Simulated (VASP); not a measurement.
Here is a VASP 6.6.1 calculation.

POSCAR

```
I
1.0
    3.6350350000     -2.3950200000      0.0000000000
    3.6350350000      2.3950200000      0.0000000000
    0.0000000000      0.0000000000      9.7934400000
I
4
Direct
    0.6493000000      0.3507000000      0.3844000000
    0.1493000000      0.8507000000      0.1156000000
    0.3507000000      0.6493000000      0.6156000000
    0.8507000000      0.1493000000      0.8844000000
```

Contents of INCAR.step1:

```
SYSTEM = I
PREC = Accurate ; ENCUT = 520
EDIFF = 1E-5 ; ISMEAR = -1
SIGMA = 0.05 ; LREAL = .FALSE.
LASPH = .TRUE. ; NELM = 80
ALGO = Normal ; ISIF = 2
LWAVE = .TRUE. ; LCHARG = .FALSE.
GGA = PE ; NBANDS = 22
KPAR = 4
```

INCAR.step2

```
SYSTEM = I
PREC = Accurate ; ENCUT = 520
EDIFF = 1E-6 ; ISMEAR = -1
SIGMA = 0.05 ; LREAL = .FALSE.
LASPH = .TRUE. ; NELM = 80
ALGO = Normal ; ISIF = 2
LWAVE = .FALSE. ; LCHARG = .FALSE.
GGA = PE ; LHFCALC = .TRUE.
AEXX = 0.25 ; PRECFOCK = Normal
ISTART = 1 ; NBANDS = 22
KPAR = 4
```

KPOINTS

```
regular mesh
0
G
  6 6 2
  0 0 0
```

Potentials or basis: VASP PAW PBE potentials, release 64 (I).

Command:

```console
$ cat potpaw_PBE.64/I/POTCAR > POTCAR
$ cp INCAR.step1 INCAR
$ mpirun -np 4 vasp_std > vasp.out
$ cp INCAR.step2 INCAR
$ mpirun -np 4 vasp_std > vasp.out
```

Estimate the pressure.

0.8 GPa.

What does it give for the band gap on the k mesh?

2.85 eV (least direct gap 3.07 eV).

What does it give for the largest force?

0.220 eV/Å.

Forces on the atoms (eV/Å):
```
I    0.000 -0.076 -0.206
I    0.000 -0.076  0.206
I    0.000  0.076  0.206
I    0.000  0.076 -0.206
```

Caveat: this functional lacks dispersion, which holds the molecules together, so the pressure and a relaxed volume are unreliable; the PAW data sets were made with another functional, which shifts forces and pressure a little; spin-orbit coupling is left out, which moves the levels of the heavy elements. A k mesh can miss the band edges.

Cost: the PBE0 single point behind this (4 atoms in its input) took 35 min of wall time on 4 MPI ranks of Intel Xeon 6975P-C (Granite Rapids). The host was shared, so the time is rough.
